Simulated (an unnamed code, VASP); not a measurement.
One calculation of Ru, two programs

```
Ru
1.0
     4.14758    0.00000    0.00000
    -2.07379    3.59191    0.00000
     0.00000    0.00000    4.76256
Ru
4
Cartesian
  0.0000 0.0000 1.1906
  0.0000 0.0000 3.5719
  0.0000 2.3946 3.5719
  2.0738 1.1973 1.1906
```

Alike in both runs: functional PBE; k mesh 15 × 15 × 10; occupations gaussian, width 0.1 eV; no spin polarisation.

The unnamed code relaxed the structure, and its values are those at the end. VASP's run is a single point on that final structure, the one shown.

|  | VASP | unnamed code |
| --- | --- | --- |
| version | VASP 6.6.1 | unnamed code |
| potentials or method | VASP PAW PBE potentials, release 64 (Ru_pv) | scalar-relativistic, plane waves, PAW |
| plane-wave cutoff (eV) | 520 | 420 |
| valence electrons in the cell | 56 | 64 |

```tsv
	VASP	unnamed code	unnamed code less VASP
gap on the k mesh at the Fermi level (eV)	none	none	-
pressure (GPa)	0.3	0.0	-0.28
```

A gap of «none» marks a metal or a gap that the smearing closes. With one functional, cell and mesh, what is left measures potentials, basis and numerics. VASP's potentials hold 56 valence electrons a cell and the unnamed code's 64, so a difference there can come from the potentials and not from the codes.
